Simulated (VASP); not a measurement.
# Ni (Fm-3m) in VASP: a series of runs, part 2 of 2

VASP 6.6.1.

**4. Relaxation of cell and atoms, PBEsol, collinear spin, ferromagnetic start**

This run uses another cell than the first one, of 11.05 Å³/atom.

Input file INCAR:

```
SYSTEM = Ni
PREC     = Accurate       ! precision mode
ENCUT    = 600            ! plane-wave cutoff, eV
EDIFF    = 1E-6           ! SCF threshold, eV
ISMEAR   = 0              ! smearing method
SIGMA    = 0.1            ! smearing width, eV
LREAL    = .FALSE.        ! projectors in reciprocal space
LASPH    = .TRUE.         ! aspherical terms in the spheres
NELM     = 150            ! most SCF steps
ALGO     = Normal         ! electronic algorithm
ISIF     = 3              ! what is computed and relaxed
LWAVE    = .FALSE.        ! write WAVECAR
LCHARG   = .FALSE.        ! write CHGCAR
ISPIN    = 2              ! spin polarisation
MAGMOM   = 0.81           ! initial moments
LORBIT   = 11             ! projections on sites
LMAXMIX  = 4              ! l up to which the mixer works
GGA      = PS             ! functional
IBRION   = 2              ! ionic algorithm
NSW      = 90             ! ionic steps
EDIFFG   = -0.04          ! ionic threshold
```

Input file KPOINTS:

```
regular mesh
0
G
  8 8 8
  0 0 0
```

Input file POSCAR:

```
Ni
1.0
    0.0000000000      1.7679500000      1.7679500000
    1.7679500000      0.0000000000      1.7679500000
    1.7679500000      1.7679500000      0.0000000000
Ni
1
Direct
    0.0000000000      0.0000000000      0.0000000000
```

Potentials or basis: VASP PAW PBE potentials, release 64 (Ni).

Started as:

```
> cat potpaw_PBE.64/Ni/POTCAR > POTCAR
> mpirun -np 1 vasp_std > vasp.out
```

OUTCAR:

```text
SYSTEM = Ni
   PREC = Accurate
   ENCUT = 600
   EDIFF = 1E-6
   ISMEAR = 0
   LREAL = .FALSE.
   LASPH = .TRUE.
   NELM = 150
   ISIF = 3
   ISPIN = 2
   LORBIT = 11
   GGA = PS
   IBRION = 2
   NSW = 90
   EDIFFG = -0.04

 ion  position               nearest neighbor table
   1  0.000  0.000  0.000-

  LATTYP: Found a face centered cubic cell.
 ALAT       =     3.5359000000

  Lattice vectors:

 A1 = (   0.0000000000,   1.7679500000,   1.7679500000)
 A2 = (   1.7679500000,   0.0000000000,   1.7679500000)
 A3 = (   1.7679500000,   1.7679500000,   0.0000000000)

Analysis of symmetry for initial positions (statically):
=====================================================================
 Subroutine PRICEL returns:
 Original cell was already a primitive cell.

 Routine SETGRP: Setting up the symmetry group for a
 face centered cubic supercell.

 Subroutine GETGRP returns: Found 48 space group operations
 (whereof 48 operations were pure point group operations)
 out of a pool of 48 trial point group operations.

The static configuration has the point symmetry O_h .

Analysis of symmetry for dynamics (positions and initial velocities):
=====================================================================
 Subroutine PRICEL returns:
 Original cell was already a primitive cell.

 Routine SETGRP: Setting up the symmetry group for a
 face centered cubic supercell.

 Subroutine GETGRP returns: Found 48 space group operations
 (whereof 48 operations were pure point group operations)
 out of a pool of 48 trial point group operations.

The dynamic configuration has the point symmetry O_h .

Analysis of structural, dynamic, and magnetic symmetry:
=====================================================================
 Subroutine PRICEL returns:
 Original cell was already a primitive cell.

 Routine SETGRP: Setting up the symmetry group for a
 face centered cubic supercell.

[... 139 lines left out ...]
   NGX =  9   NGY =  9   NGZ =  9

--------------------------------------- Ionic step        1  -------------------------------------------

 number of electron      10.0000010 magnetization       0.6974735

 Free energy of the ion-electron system (eV)
  ---------------------------------------------------
  ext. energy  EPLUGINS =         0.00000000
  ---------------------------------------------------
  free energy    TOTEN  =        -6.11230101 eV

  energy without entropy =       -6.10241289  energy(sigma->0) =       -6.10735695

------------------------ aborting loop because EDIFF is reached ----------------------------------------

  FORCE on cell =-STRESS in cart. coord.  units (eV):
  Direction    XX          YY          ZZ          XY          YZ          ZX
  --------------------------------------------------------------------------------------
  -------------------------------------------------------------------------------------
  Total       -0.8426939     -0.8426939     -0.8426939      0.0000000      0.0000000     -0.0000000
  in kB     -122.1632306   -122.1632306   -122.1632306      0.0000000      0.0000000     -0.0000000
  external PRESSURE =    -122.1632306 kB  Pullay stress =       0.0000000 kB
[... 22 lines left out ...]
--------------------------------------- Ionic step        2  -------------------------------------------

 number of electron      10.0000002 magnetization       0.6991944

 E-fermi :  10.7970     XC(G=0): -14.0976

 val. band max:       10.7903576955   @ k =  -0.2500   0.3750   0.1250
 cond. band min:      10.8136082496   @ k =   0.3750   0.3750   0.0000
 fundamental gap:      0.0232505541
 Fermi energy:        10.7969810401

 spin component 1

 k-point     1 :       0.0000    0.0000    0.0000
  band No.  band energies     occupation
      1       0.9570      1.00000
      2       8.0313      1.00000
      3       8.0313      1.00000
      4       8.0313      1.00000
      5       9.3840      1.00000
      6       9.3840      1.00000
      7      35.4223      0.00000
      8      40.1201      0.00000
      9      40.1201      0.00000
[... 602 lines left out ...]
--------------------------------------- Ionic step        3  -------------------------------------------

 number of electron       9.9999996 magnetization       0.6986442

 Free energy of the ion-electron system (eV)
  ---------------------------------------------------
  ext. energy  EPLUGINS =         0.00000000
  ---------------------------------------------------
  free energy    TOTEN  =        -6.13872655 eV

  energy without entropy =       -6.12963845  energy(sigma->0) =       -6.13418250

 E-fermi :   9.8246     XC(G=0): -13.7075

 val. band max:        9.8206639629   @ k =  -0.2500   0.3750   0.1250
 cond. band min:       9.8330759010   @ k =   0.3750   0.3750   0.0000
 fundamental gap:      0.0124119382
 Fermi energy:         9.8246315557

 spin component 1

 k-point     1 :       0.0000    0.0000    0.0000
  band No.  band energies     occupation
      1       0.4497      1.00000
      2       7.2360      1.00000
      3       7.2360      1.00000
      4       7.2360      1.00000
      5       8.4742      1.00000
      6       8.4742      1.00000
      7      33.9122      0.00000
      8      38.0987      0.00000
      9      38.0987      0.00000
[... 596 lines left out ...]
  FREE ENERGIE OF THE ION-ELECTRON SYSTEM (eV)
  ---------------------------------------------------
  free  energy   TOTEN  =        -6.1387265509 eV

  energy  without entropy=       -6.1296384459  energy(sigma->0) =       -6.13418250

 reached required accuracy - stopping structural energy minimisation

 total charge

# of ion       s       p       d       tot
------------------------------------------
    1        0.522   0.550   8.324   9.395

 magnetization (x)

# of ion       s       p       d       tot
------------------------------------------
    1       -0.003  -0.021   0.727   0.703
```

OSZICAR:

```text
N       E                     dE             d eps       ncg     rms          rms(c)
DAV:   1     0.251927830253E+02    0.25193E+02   -0.52318E+03  1060   0.157E+03
DAV:   2    -0.687625766716E+01   -0.32069E+02   -0.31022E+02  1068   0.177E+02
[... 25 lines left out ...]
DAV:   3    -0.615449958486E+01    0.20861E+00   -0.15215E+00  1077   0.208E+01    0.132E+00
DAV:   4    -0.614142710695E+01    0.13072E-01   -0.82968E-03  1158   0.969E-01    0.696E-01
DAV:   5    -0.613863835730E+01    0.27887E-02   -0.48407E-03  1245   0.637E-01    0.123E-01
DAV:   6    -0.613869652741E+01   -0.58170E-04   -0.13866E-04  1249   0.137E-01    0.655E-02
DAV:   7    -0.613872681111E+01   -0.30284E-04   -0.10958E-05  1147   0.541E-02    0.316E-02
DAV:   8    -0.613872655086E+01    0.26025E-06   -0.37313E-06   870   0.214E-02
   3 F= -.61387266E+01 E0= -.61341825E+01  d E =-.264255E-01  mag=     0.6992
```

CONTCAR:

```text
Ni
   1.00000000000000
     0.0000000000000000    1.7325381114235685    1.7325381114235685
     1.7325381114235685    0.0000000000000000    1.7325381114235685
     1.7325381114235685    1.7325381114235685   -0.0000000000000000
  Ni
     1
Direct
     0.0000000000000000    0.0000000000000000    0.0000000000000000

  0.00000000E+00  0.00000000E+00  0.00000000E+00
```

It took 42 s on 1 thread of Intel Xeon 8259CL, shared host; peak memory 0.14 GiB.

What came out:

* Free energy: -6.1387 eV
* Relaxed volume: 10.40 Å³/atom
* Relaxed cell: a = 2.450 Å, b = 2.450 Å, c = 2.450 Å, α = 60.00°, β = 60.00°, γ = 60.00°
* Space group after relaxing (to 0.1 Å): Fm-3m (No. 225)
* Energy gained by relaxing: 26.4 meV/atom
* Ionic steps: 3
* Pressure after relaxing: -0.2 GPa
* Net moment: 0.70 μB per cell
* Site moments: Ni +0.70 μB
* Valence electrons inside the program's atomic spheres: Ni 9.39

The path:
```csv
step,energy change (eV),largest force (eV/Å),pressure (GPa),volume (Å³)
1,0.0000,0.0000,-12.22,11.05
2,0.0049,0.0000,16.86,9.76
3,-0.0264,0.0000,-0.23,10.40
```

Final structure:
```cif
data_structure
_symmetry_space_group_name_H-M 'P 1'
_symmetry_Int_Tables_number 1
_cell_length_a 2.4502
_cell_length_b 2.4502
_cell_length_c 2.4502
_cell_angle_alpha 60.000
_cell_angle_beta 60.000
_cell_angle_gamma 60.000
_cell_volume 10.40
loop_
_atom_site_label
_atom_site_type_symbol
_atom_site_fract_x
_atom_site_fract_y
_atom_site_fract_z
_atom_site_occupancy
Ni1 Ni 0.00000 0.00000 0.00000 1
```

Caveat: the k points lie up to 0.39 Å⁻¹ apart in the final cell; the PAW data sets were made with another functional, which shifts forces and pressure a little.

**5. Single point, PBEsol**

Input file INCAR:

```
  PREC = Accurate
  ENCUT = 520
  EDIFF = 1E-7
  ISMEAR = 0
  SIGMA = 0.1
  LREAL = False
  LASPH = True
  NELM = 100
  ALGO = Normal
  ISIF = 2
  LWAVE = False
  LCHARG = False
  GGA = PS
  NBANDS = 11
```

Input file KPOINTS:

```
Automatic mesh
0
Gamma
  28 28 28
```

Input file POSCAR:

```
Ni
1.0
    0.0000000000      1.7283928420      1.7283928420
    1.7283928420      0.0000000000      1.7283928420
    1.7283928420      1.7283928420      0.0000000000
Ni
1
Direct
    0.0000000000      0.0000000000      0.0000000000
```

Started as:

```
> cat potpaw_PBE.64/Ni/POTCAR > POTCAR
> mpirun -np 1 vasp_std > vasp.out
```

Run time: 93 s. Hardware: 1 thread of Intel Xeon 8259CL, shared host; peak memory 0.18 GiB.

Results (log left out):

| Quantity | Value |
| --- | --- |
| Free energy | -6.0932 eV |
| Pressure | 0.0 GPa |
| Band gap on the k mesh | zero (bands 5 and 6 overlap by 1.04 eV) |

Levels at points of the mesh, in eV from the Fermi level:
| k point | band 1 | band 2 | band 3 | band 4 | band 5 | band 6 | band 7 | band 8 | band 9 | band 10 |
| --- | --- | --- | --- | --- | --- | --- | --- | --- | --- | --- |
| (0.00, 0.00, 0.00) | -9.25 | -2.00 | -2.00 | -2.00 | -0.80 | -0.80 | 24.27 | 28.57 | 28.57 | 28.57 |
| (0.50, 0.00, 0.00) | -4.74 | -2.05 | -2.05 | -0.27 | 0.00 | 0.00 | 6.42 | 22.74 | 25.76 | 25.76 |
| (0.50, 0.50, 0.00) | -4.61 | -3.99 | -0.01 | 0.19 | 0.19 | 2.60 | 9.99 | 15.45 | 15.45 | 20.65 |

Caveat: the PAW data sets were made with another functional, which shifts forces and pressure a little; the run has no spin polarisation. Spin polarisation is off, so any magnetic state and its effect on volume and gap are missing.

**6. Relaxation of cell and atoms, PBEsol**

This run uses another cell than the first one, of 10.31 Å³/atom.

Input file INCAR:

```
  PREC = Accurate
  ENCUT = 600
  EDIFF = 1E-7
  ISMEAR = 0
  SIGMA = 0.1
  LREAL = F
  LASPH = T
  NELM = 100
  ALGO = Normal
  ISIF = 3
  LWAVE = F
  LCHARG = F
  GGA = PS
  IBRION = 2
  NSW = 100
  EDIFFG = -0.01
```

Input file KPOINTS:

```
regular mesh
0
Gamma
  28 28 28
```

Input file POSCAR:

```
Ni
1.0
    0.0000000000      1.7276104985      1.7276104985
    1.7276104985      0.0000000000      1.7276104985
    1.7276104985      1.7276104985      0.0000000000
Ni
1
Direct
    0.0000000000      0.0000000000      0.0000000000
```

Potentials or basis: VASP PAW PBE potentials, release 64 (Ni).

Started as:

```
> cat potpaw_PBE.64/Ni/POTCAR > POTCAR
> mpirun -np 1 vasp_std > vasp.out
```

It took 2.8 min on 1 thread of Intel Xeon 8259CL, shared host; peak memory 0.2 GiB.

It converged, with:

```
Free energy                           : -6.0930 eV
Relaxed volume                        : 10.32 Å³/atom
Relaxed cell                          : a = 2.444 Å, b = 2.444 Å, c = 2.444 Å, α = 60.00°, β = 60.00°, γ = 60.00°
Space group after relaxing (to 0.1 Å) : Fm-3m (No. 225)
Energy gained by relaxing             : 0.0 meV/atom
Ionic steps                           : 3
Pressure after relaxing               : 0.0 GPa
Band gap on the k mesh                : zero (bands 5 and 6 overlap by 1.04 eV)
```

Final structure:
```
Ni
1.0
     0.00000    1.72803    1.72803
     1.72803    0.00000    1.72803
     1.72803    1.72803    0.00000
Ni
1
Direct
  0.00000 0.00000 0.00000
```

Levels at points of the mesh, in eV from the Fermi level:
```
           k point  band 1  band 2  band 3  band 4  band 5  band 6  band 7  band 8  band 9
(0.00, 0.00, 0.00)   -9.26   -2.01   -2.01   -2.01   -0.80   -0.80   24.27   28.58   28.58
(0.50, 0.00, 0.00)   -4.75   -2.05   -2.05   -0.27    0.00    0.00    6.43   22.74   25.77
(0.50, 0.50, 0.00)   -4.62   -3.99   -0.01    0.19    0.19    2.60   10.00   15.46   15.46
```

Caveat: the PAW data sets were made with another functional, which shifts forces and pressure a little; the run has no spin polarisation. Spin polarisation is off, so any magnetic state and its effect on volume and gap are missing.

**7. Overview**

| task | spin | cell | k mesh | cutoff (eV) | gap on the mesh (eV) | pressure (GPa) | moment (μB) | relaxed volume (Å³/atom) |
| --- | --- | --- | --- | --- | --- | --- | --- | --- |
| relaxation of cell and atoms | off | relaxed from a = 2.445 Å, angles 60.0°, 1 atom | 28 × 28 × 28 | 600 | none | 0.0 | - | 10.32 |
| single point | collinear, ferromagnetic start | a = 2.450 Å, angles 60.0°, 1 atom | 8 × 8 × 8 | 520 | none | 0.0 | 0.70 | - |
| relaxation of cell and atoms | collinear, ferromagnetic start | relaxed from a = 2.500 Å, angles 60.0°, 1 atom | 8 × 8 × 8 | 600 | none | -0.2 | 0.70 | 10.40 |
| single point | off | a = 2.444 Å, angles 60.0°, 1 atom | 28 × 28 × 28 | 520 | none | 0.0 | - | - |
| relaxation of cell and atoms | off | relaxed from a = 2.443 Å, angles 60.0°, 1 atom | 28 × 28 × 28 | 600 | none | 0.0 | - | 10.32 |

Alike in all rows: level PBEsol; potentials or basis VASP PAW PBE potentials, release 64 (Ni); smearing gaussian 0.1 eV.

Caveats: some runs use coarse meshes; the PAW data sets were made with another functional, which shifts forces and pressure a little.

Absolute energies hang on the potentials; compare differences alone.
